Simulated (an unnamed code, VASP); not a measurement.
## Two plane-wave programs on Y

Contents of INCAR:

```
SYSTEM = Y
PREC = Accurate
ENCUT = 520
EDIFF = 1E-7
ISMEAR = -1
SIGMA = 0.05
LREAL = .False.
LASPH = .True.
NELM = 60
ALGO = Fast
ISIF = 2
LWAVE = .False.
LCHARG = .False.
GGA = PS
NBANDS = 18
```

The input KPOINTS:

```
regular mesh
0
Gamma
  8 8 5
  0 0 0
```

POSCAR

```
Y
1.0
    3.6474000000      0.0000000000      0.0000000000
   -1.8237000000      3.1587410578      0.0000000000
    0.0000000000      0.0000000000      5.7306000000
Y
2
Direct
    0.6700770000      0.3217800000      0.7512290000
    0.3305060000      0.6741340000      0.2556330000
```

The input input.yaml:

```yaml
crystal:
  lattice:
    - [3.6474, 0.0, 0.0]
    - [-1.8237, 3.1587410578, 0.0]
    - [0.0, 0.0, 5.7306]
  atoms:
    - { symbol: "Y", position: [0.670077, 0.32178, 0.751229] }
    - { symbol: "Y", position: [0.330506, 0.674134, 0.255633] }
hamiltonian:
  xc: pbesol
  pseudopotentials: { kind: paw }
kpoints:
  mp_grid: { grid: [8, 8, 5] }
scf:
  occupations: { method: fermi_dirac, width: 0.05 }
output:
  forces: true
  stress: true
  eigenvalues: true
  write_density: true
  write_potential: true
  elf: true
  volumetric_format: npy
```

Change from the starting cell: atoms moved at random, drawn with an rms of 0.05 Å.

Alike in both runs: task single point; functional PBEsol; k mesh 8 × 8 × 5; occupations fermi-dirac, width 0.05 eV; no spin polarisation.

|  | VASP | unnamed code |
| --- | --- | --- |
| version | VASP 6.6.1 | unnamed code |
| potentials or method | VASP PAW PBE potentials, release 64 (Y_sv) | unnamed-code PAW |
| plane-wave cutoff (eV) | 520 | 420 |
| valence electrons in the cell | 22 | 22 |

|  | VASP | unnamed code | unnamed code less VASP |
| --- | --- | --- | --- |
| gap on the k mesh at the Fermi level (eV) | none | none | - |
| pressure (GPa) | -2.1 | -2.0 | +0.10 |
| traceless stress, the component that is largest in VASP (GPa) | 0.30 | 0.30 | +0.003 |
| rms of the force components (eV/Å) | 0.067 | 0.067 | +0.0001 |

VASP's potentials were made for PBE, not for PBEsol. Atom by atom the forces differ by 0.000 eV/Å (rms over components). A gap of «none» marks a metal or a gap that the smearing closes.

Time and hardware:

|  | VASP | unnamed code |
| --- | --- | --- |
| wall time | not given | 6.2 s |
| run on | 1 core | 1 thread |
| processor | Intel Xeon Platinum 8488C (Sapphire Rapids) | Intel Xeon at 2.3 GHz |
| launch command | `mpirun -np 1 vasp_std > vasp.out` | `dft run input.yaml --threads 1 --pin off --max-ram 3584MiB --backend cpu --events-out ev --progress --plain --runs-dir out` |

Each run was timed once on a shared host, so it is rough. A time includes anything else that the run computed. The unnamed code was a development build. These times show the scale of the cost.
